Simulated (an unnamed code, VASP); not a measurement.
# MgSe in VASP and in the unnamed code

```
CELL_PARAMETERS angstrom
0.00000 2.96893 2.96893
2.96893 0.00000 2.96893
2.96893 2.96893 0.00000
ATOMIC_POSITIONS crystal
Mg 0.00000 0.00000 0.00000
Se 0.25000 0.25000 0.25000
```

Alike in both runs: task single point; functional PBEsol; k mesh 6 × 6 × 6; occupations gaussian, width 0.1 eV; no spin polarisation.

|  | VASP | unnamed code |
| --- | --- | --- |
| version | VASP 6.6.1 | unnamed code |
| potentials or method | VASP PAW PBE potentials, release 64 (Mg, Se), cutoff 600 eV | scalar-relativistic, plane waves, PAW |
| valence electrons in the cell | 8 | 26 |

```tsv
	VASP	unnamed code	unnamed code less VASP
gap on the k mesh at the Fermi level (eV)	2.52	2.52	-0.003
least direct gap on the mesh (eV)	2.52	2.52	-0.003
pressure (GPa)	0.0	0.0	0.00
```

VASP's potentials were made for PBE, not for PBEsol. VASP's potentials hold 8 valence electrons a cell and the unnamed code's 26, so a difference there can come from the potentials and not from the codes.

How long it took:

|  | VASP | unnamed code |
| --- | --- | --- |
| wall time | not given | 2.5 s |
| run on | 1 core | 4 threads |
| processor | Intel Xeon 6975P-C (Granite Rapids) | Intel Xeon at 2.5 GHz (Skylake/Cascade Lake) |
| launch command | `mpirun -np 1 vasp_std > vasp.out` | `dft run input.yaml --threads 4 --pin off --max-ram 8192MiB --backend cpu --events-out ev --progress --plain --runs-dir out` |

Each run was timed once on a host shared with other jobs, which can slow it. A run may also have computed things that aren't shown. The unnamed code was a development build.
